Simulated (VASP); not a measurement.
Runs of VASP 6.6.1 on ScAlN2. The structure is that of space group P4/mmm (No. 123), or close to it. The cells are those of the table. 

| cell | k mesh | gap on the mesh (eV) | pressure (GPa) | largest force (eV/Å) |
| --- | --- | --- | --- | --- |
| a = 3.826, b = 3.826, c = 2.730 Å, 4 atoms | 4 × 4 × 4 | none | 0.3 | - |
| a = 2.968, b = 2.968, c = 5.890 Å, 4 atoms | 4 × 4 × 3 | none | 0.4 | 0.03 |
| a = 3.064, b = 3.064, c = 4.342 Å, angles 90.0, 90.0, 90.1°, 4 atoms | 4 × 4 × 3 | 0.67 | 0.4 | - |
| a = 3.779, b = 3.779, c = 3.048 Å, 4 atoms | 4 × 4 × 4 | none | (b) | - |
| a = 2.694, b = 2.694, c = 5.408 Å, 4 atoms | 5 × 5 × 2 | none | -0.1 | (a) |

Alike in all rows: task single point; level PBE; potentials or basis VASP PAW PBE potentials, release 64 (Sc_sv, Al, N); no spin polarisation; cutoff (eV) 600; smearing gaussian 0.15 eV.

Q: Estimate the missing entries.

A: (a) 0.07; (b) 0.2.

Caveats: all runs use coarse meshes.

A k mesh can miss the band edges.

A gap of «none» marks levels without a gap at the run's occupations.

Run times: 5 timed runs behind this (PBE single point; inputs of 4 atoms) needed 19 to 31 s of wall time each (median 24 s), on one MPI rank of Intel Xeon 8259CL. Launch command: `mpirun -np 1 vasp_std > vasp.out`. The hosts were shared, so the times are rough.
